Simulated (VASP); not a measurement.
# In2O3 in VASP: single point with r2SCAN

Aim: the single point of In2O3 with r2SCAN.

Program: VASP 6.6.1. These are calculated values, not measurements. Logs are shortened: lines on timing, memory, paths and dates and some standing lists are left out, and cuts for length are marked.

### 1 The cell of the first run

The cell holds a disordered packing, 10 atoms: a = 5.891 Å, b = 5.663 Å, c = 4.499 Å, α = 93.10°, β = 93.03°, γ = 74.87°.

### 2 Single point, r2SCAN

Contents of POSCAR:

```
In2O3
1.0
    5.8384940000      0.5476060000     -0.5660880000
    0.9967920000      5.5674180000      0.2830620000
    0.2411300000     -0.5176020000      4.4627220000
In O
4 6
Direct
    0.5563060000      0.5700260000      0.2182740000
    0.6873060000      0.0058760000      0.1546490000
    0.9449060000      0.7136440000      0.6439510000
    0.7267660000      0.2838940000      0.6908010000
    0.2807730000      0.9581340000      0.1305190000
    0.0063540000      0.4117710000      0.0279610000
    0.5216340000      0.9225620000      0.6178180000
    0.1126130000      0.7092870000      0.1539790000
    0.1141710000      0.2010770000      0.4066750000
    0.3542980000      0.7065260000      0.7579280000
```

Contents of INCAR.step1:

```
PREC = Accurate
ENCUT = 520
ISMEAR = -1
SIGMA = 0.1
LREAL = F
LASPH = T
NELM = 80
NBANDS = 55
GGA = PE
ALGO = Normal
EDIFF = 1E-4
LWAVE = T
LCHARG = F
```

Contents of INCAR.step2:

```
PREC = Accurate
ENCUT = 520
EDIFF = 1E-6
ISMEAR = -1
SIGMA = 0.1
LREAL = F
LASPH = T
NELM = 80
ALGO = Normal
ISIF = 2
LWAVE = F
LCHARG = F
METAGGA = R2SCAN
LMIXTAU = T
NBANDS = 55
ISTART = 1
```

Contents of KPOINTS:

```
Automatic mesh
0
Gamma
  3 4 4
  0.5 0.5 0.5
```

Potentials or basis: VASP PAW PBE potentials, release 64 (In_d, O).

Run with:

```console
$ cat potpaw_PBE.64/In_d/POTCAR potpaw_PBE.64/O/POTCAR > POTCAR
$ cp INCAR.step1 INCAR
$ mpirun -np 1 vasp_std > vasp.out
$ cp INCAR.step2 INCAR
$ mpirun -np 1 vasp_std > vasp.out
```

OUTCAR:

```text
PREC = Accurate
   ENCUT = 520
   EDIFF = 1E-6
   ISMEAR = -1
   LREAL = F
   LASPH = T
   NELM = 80
   ISIF = 2
   METAGGA = R2SCAN
   ISTART = 1

 ion  position               nearest neighbor table
   1  0.556  0.570  0.218-  10 2.39   5 2.41   8 2.53   7 2.59   4 2.73   6 2.74  10 2.74   2 2.80
                             4 2.87   2 3.09   3 3.15   3 3.80
   2  0.687  0.006  0.155-   7 2.47   5 2.48   7 2.62   8 2.63   4 2.74   1 2.80   4 2.84   3 2.94
                             3 2.99   1 3.09
   3  0.945  0.714  0.644-  10 2.43   6 2.44   8 2.45   8 2.46   7 2.46   2 2.94   9 2.97   2 2.99
                             4 3.06   1 3.15   4 3.15   1 3.80
   4  0.727  0.284  0.691-   6 2.40   9 2.60   7 2.63   1 2.73   2 2.74  10 2.81   2 2.84   1 2.87
                             3 3.06   3 3.15
   5  0.281  0.958  0.131-   9 1.91   8 1.93   1 2.41   2 2.48
   6  0.006  0.412  0.028-   4 2.40   3 2.44   1 2.74
   7  0.522  0.923  0.618-  10 1.91   3 2.46   2 2.47   1 2.59   2 2.62   4 2.63
   8  0.113  0.709  0.154-   5 1.93   3 2.45   3 2.46   1 2.53   2 2.63
   9  0.114  0.201  0.407-   5 1.91   4 2.60   3 2.97
  10  0.354  0.707  0.758-   7 1.91   1 2.39   3 2.43   1 2.74   4 2.81

  LATTYP: Found a triclinic cell.
 ALAT       =     5.8913784586
 B/A-ratio  =     1.1925535685
 C/A-ratio  =     0.7636760629
 COS(alpha) =     0.0007521749
 COS(beta)  =     0.0528900269
 COS(gamma) =     0.6281489690

  Lattice vectors:

 A1 = (   5.8384940000,   0.5476060000,  -0.5660880000)
 A2 = (   4.8417020000,  -5.0198120000,  -0.8491500000)
 A3 = (  -0.2411300000,   0.5176020000,  -4.4627220000)

Analysis of symmetry for initial positions (statically):
=====================================================================
 Subroutine PRICEL returns:
 Original cell was already a primitive cell.

 Routine SETGRP: Setting up the symmetry group for a
 triclinic supercell.

 Subroutine GETGRP returns: Found  1 space group operations
 (whereof  1 operations were pure point group operations)
 out of a pool of  2 trial point group operations.

The static configuration has the point symmetry C_1 .

Analysis of symmetry for dynamics (positions and initial velocities):
=====================================================================
 Subroutine PRICEL returns:
 Original cell was already a primitive cell.

 Routine SETGRP: Setting up the symmetry group for a
 triclinic supercell.

 Subroutine GETGRP returns: Found  1 space group operations
 (whereof  1 operations were pure point group operations)
 out of a pool of  2 trial point group operations.

The dynamic configuration has the point symmetry C_1 .

 Subroutine INISYM returns: Found  1 space group operations
 (whereof  1 operations are pure point group operations),
 and found     1 'primitive' translations

----------------------------------------------------------------------------------------

                                     Primitive cell

  volume of cell :     144.5711

  direct lattice vectors                    reciprocal lattice vectors
     5.838494000  0.547606000 -0.566088000     0.172872362 -0.030297549 -0.012854662
     0.996792000  5.567418000  0.283062000    -0.014877141  0.181170867  0.021816669
     0.241130000 -0.517602000  4.462722000     0.022872167 -0.015334513  0.221064108

  length of vectors
     5.891378459  5.663025832  4.499104706     0.175977378  0.183085170  0.222772582

  position of ions in fractional coordinates (direct lattice)
     0.556306000  0.570026000  0.218274000
     0.687306000  0.005876000  0.154649000
     0.944906000  0.713644000  0.643951000
     0.726766000  0.283894000  0.690801000
     0.280773000  0.958134000  0.130519000
     0.006354000  0.411771000  0.027961000
     0.521634000  0.922562000  0.617818000
     0.112613000  0.709287000  0.153979000
     0.114171000  0.201077000  0.406675000
     0.354298000  0.706526000  0.757928000

  ion indices of the primitive-cell ions
   primitive index   ion index
                 1           1
                 2           2
                 3           3
                 4           4
                 5           5
                 6           6
                 7           7
                 8           8
                 9           9
                10          10

----------------------------------------------------------------------------------------

 KPOINTS: Automatic mesh

Automatic generation of k-mesh.
 Grid dimensions read from file:
 generate k-points for:    3    4    4

 Generating k-lattice:

  Cartesian coordinates                     Fractional coordinates (reciprocal lattice)
     0.057624121 -0.010099183 -0.004284887     0.333333333  0.000000000 -0.000000000
    -0.003719285  0.045292717  0.005454167     0.000000000  0.250000000 -0.000000000
     0.005718042 -0.003833628  0.055266027     0.000000000  0.000000000  0.250000000

  Length of vectors
     0.058659126  0.045771292  0.055693146

  Shift w.r.t. Gamma in fractional coordinates (k-lattice)
     0.500000000  0.500000000  0.500000000

 Subroutine IBZKPT returns following result:
 ===========================================

 Found     24 irreducible k-points:

 Following reciprocal coordinates:
            Coordinates               Weight
  0.166667  0.125000  0.125000      2.000000
  0.500000  0.125000  0.125000      2.000000
 -0.166667  0.125000  0.125000      2.000000
  0.166667  0.375000  0.125000      2.000000
  0.500000  0.375000  0.125000      2.000000
 -0.166667  0.375000  0.125000      2.000000
[... 16 lines left out ...]
  0.500000 -0.125000  0.375000      2.000000
 -0.166667 -0.125000  0.375000      2.000000
   k-points           NKPTS =     24   k-points in BZ     NKDIM =     24   number of bands    NBANDS=     55
   number of dos      NEDOS =    301   number of ions     NIONS =     10
   total plane-waves  NPLWV =  72576
   dimension x,y,z NGX =    48 NGY =   42 NGZ =   36
   dimension x,y,z NGXF=    96 NGYF=   84 NGZF=   72
   ions per type =               4   6
   NGX,Y,Z   is equivalent  to a cutoff of  13.54, 12.33, 13.30 a.u.
   NGXF,Y,Z  is equivalent  to a cutoff of  27.09, 24.66, 26.60 a.u.
 SYSTEM =  unknown system
   PREC   = accura    normal or accurate (medium, high low for compatibility)
   ISTART =      1    job   : 0-new  1-cont  2-samecut
   ICHARG =      0    charge: 1-file 2-atom 10-const
   ISPIN  =      1    spin polarized calculation?
   LNONCOLLINEAR =      F non collinear calculations
   LSORBIT =      F    spin-orbit coupling
   LASPH  =      T    aspherical Exc in radial PAW
   ENCUT  =  520.0 eV  38.22 Ry    6.18 a.u.  10.95 10.53  8.37*2*pi/ulx,y,z
   NELM   =     80;   NELMIN=  2; NELMDL=  0     # of ELM steps
   EDIFF  = 0.1E-05   stopping-criterion for ELM
   LREAL  =      F    real-space projection
   EDIFFG = 0.1E-04   stopping-criterion for IOM
   NSW    =      0    number of steps for IOM
   IBRION =     -1    ionic relax: 0-MD 1-quasi-New 2-CG
   NFREE  =      0    steps in history (QN), initial steepest desc. (CG)
   ISIF   =      2    stress and relaxation
   ISYM   =      2    0-nonsym 1-usesym 2-fastsym
   POTIM  = 0.5000    time-step for ionic-motion
   TEBEG  =    0.0;   TEEND  =   0.0 temperature during run
   PSTRESS=    0.0 pullay stress
   NELECT =      88.0000    total number of electrons
   NUPDOWN=      -1.0000    fix difference up-down
   EMIN   =  10.00;   EMAX   =-10.00  energy-range for DOS
   EFERMI =   0.00;   METHOD = LEGACY
   ISMEAR =    -1;   SIGMA  =   0.10  broadening in eV -4-tet -1-fermi 0-gaus
   EFERMI_NEDOS =   21; number of points for ismear=-14 and -15
   IALGO  =     38    algorithm
   IMIX   =      4    mixing-type and parameters
     AMIX     =   0.40;   BMIX     =  1.00
     AMIX_MAG =   1.60;   BMIX_MAG =  1.00
  volume/ion in A,a.u.               =      14.46        97.56
  Fermi-wavevector in a.u.,A,eV,Ry     =   1.387422  2.621847 26.190391  1.924939
  Thomas-Fermi vector in A             =   2.511644
   LORBIT       =      0    0 simple, 1 ext, 2 COOP (PROOUT), +10 PAW based schemes
   METAGGA = R2SCAN    functional components
   LHFCALC =     F    Hartree Fock is set to
   AEXX    =    0.0000 exact exchange contribution
   IVDW    =     0    specifies the selected vdW correction
   LEPSILON=     F    determine dielectric tensor
   LRPA    =     F    only Hartree local field effects (RPA)
 non-spin polarized calculation
  energy-cutoff  :      520.00
  volume of cell :      144.57
 maximum number of plane-waves:      3911
 NGX is ok and might be reduce to    48

 number of electron      87.9999994 magnetization

 Free energy of the ion-electron system (eV)
  ---------------------------------------------------
  ext. energy  EPLUGINS =         0.00000000
  ---------------------------------------------------
  free energy    TOTEN  =      -122.44588313 eV

  energy without entropy =     -122.33310082  energy(sigma->0) =     -122.38949198

 E-fermi :   5.8790     XC(G=0): -11.4401

 val. band max:        5.8759677780   @ k =   0.1667  -0.1250   0.1250
 cond. band min:       5.9266338751   @ k =   0.5000   0.1250   0.3750
 fundamental gap:      0.0506660970
 Fermi energy:         5.8790431025

 k-point     1 :       0.1667    0.1250    0.1250
  band No.  band energies     occupation
      1     -14.9294      2.00000
      2     -13.8230      2.00000
      3     -13.0681      2.00000
      4     -12.3552      2.00000
      5     -11.9769      2.00000
      6     -11.0146      2.00000
[... 47 lines left out ...]
     54      12.4030      0.00000
     55      13.1090      0.00000

 k-point     2 :       0.5000    0.1250    0.1250
  band No.  band energies     occupation
      1     -14.8896      2.00000
      2     -13.8329      2.00000
      3     -13.0566      2.00000
      4     -12.3736      2.00000
      5     -12.0372      2.00000
      6     -11.0314      2.00000
[... 47 lines left out ...]
     54      12.2974      0.00000
     55      12.8675      0.00000

 k-point     3 :      -0.1667    0.1250    0.1250
  band No.  band energies     occupation
      1     -14.9262      2.00000
      2     -13.8211      2.00000
      3     -13.0737      2.00000
      4     -12.3748      2.00000
      5     -11.9661      2.00000
      6     -11.0103      2.00000
[... 1152 lines left out ...]
 k-point    23 :       0.5000   -0.1250    0.3750
  band No.  band energies     occupation
      1     -14.7304      2.00000
      2     -13.8964      2.00000
      3     -13.0631      2.00000
      4     -12.4200      2.00000
      5     -11.9750      2.00000
      6     -11.0944      2.00000
[... 47 lines left out ...]
     54      12.7758      0.00000
     55      13.7712      0.00000

 k-point    24 :      -0.1667   -0.1250    0.3750
  band No.  band energies     occupation
      1     -14.7579      2.00000
      2     -13.9145      2.00000
      3     -13.0670      2.00000
      4     -12.4068      2.00000
      5     -11.9069      2.00000
      6     -11.0660      2.00000
[... 47 lines left out ...]
     54      12.3855      0.00000
     55      13.2496      0.00000

------------------------ aborting loop because EDIFF is reached ----------------------------------------

  FORCE on cell =-STRESS in cart. coord.  units (eV):
  Direction    XX          YY          ZZ          XY          YZ          ZX
  --------------------------------------------------------------------------------------
  -------------------------------------------------------------------------------------
  Total      -11.3714831      4.1358428      4.5074159      3.4492832     -1.8880810      2.2429589
  in kB     -126.0219297     45.8345575     49.9524328     38.2259135    -20.9242369     24.8570928
  external PRESSURE =     -10.0783131 kB  Pullay stress =       0.0000000 kB

 VOLUME and BASIS-vectors are now :
 -----------------------------------------------------------------------------
  energy-cutoff  :      520.00
  volume of cell :      144.57
      direct lattice vectors                 reciprocal lattice vectors
     5.838494000  0.547606000 -0.566088000     0.172872362 -0.030297549 -0.012854662
     0.996792000  5.567418000  0.283062000    -0.014877141  0.181170867  0.021816669
     0.241130000 -0.517602000  4.462722000     0.022872167 -0.015334513  0.221064108

 POSITION                                       TOTAL-FORCE (eV/Angst)
 -----------------------------------------------------------------------------------
      3.86882      3.36523      0.82053        -2.575693      0.958529      0.137641
      4.05598      0.32904      0.30274        -1.050891      0.485361      0.028743
      6.38346      4.15728      2.54088         2.789361     -1.357676      0.160275
      4.69278      1.62098      2.75180         1.318838      0.094245     -0.028742
      2.62582      5.42053      0.69474        -1.228876      1.112476      1.570503
      0.45429      2.28151      0.23774        -1.450019      1.383920     -0.844412
      4.11413      5.10215      2.72300         2.226199     -0.749199      0.149748
      1.40163      3.93086      0.82419        -0.684778     -0.216424      0.419780
      0.96508      0.97150      1.80716         0.115771     -1.169812     -0.776148
      2.95559      3.73524      3.38185         0.540087     -0.541419     -0.817388
 -----------------------------------------------------------------------------------
    total drift:                                0.000268      0.000128      0.001185

  FREE ENERGIE OF THE ION-ELECTRON SYSTEM (eV)
  ---------------------------------------------------
  free  energy   TOTEN  =      -122.4458831295 eV

  energy  without entropy=     -122.3331008243  energy(sigma->0) =     -122.38949198
```

Run time: 9.8 min. Hardware: 1 thread of AMD EPYC 9R45 (Zen 5), shared host; peak memory 0.32 GiB.

What came out:

- Free energy: -122.4459 eV
- Pressure: -1.0 GPa
- Largest force: 3.106 eV/Å
- Band gap on the k mesh: 0.05 eV (least direct gap 0.33 eV)

Forces on the atoms (eV/Å):
```
In  -2.576  0.959  0.138
In  -1.051  0.485  0.029
In   2.789 -1.358  0.160
In   1.319  0.094 -0.029
O   -1.229  1.112  1.571
O   -1.450  1.384 -0.844
O    2.226 -0.749  0.150
O   -0.685 -0.216  0.420
O    0.116 -1.170 -0.776
O    0.540 -0.541 -0.817
```

Caveat: semilocal functionals underestimate gaps, and a narrow one can read as zero; the PAW data sets were made with another functional, which shifts forces and pressure a little; spin-orbit coupling is left out, which moves the levels of the heavy elements.
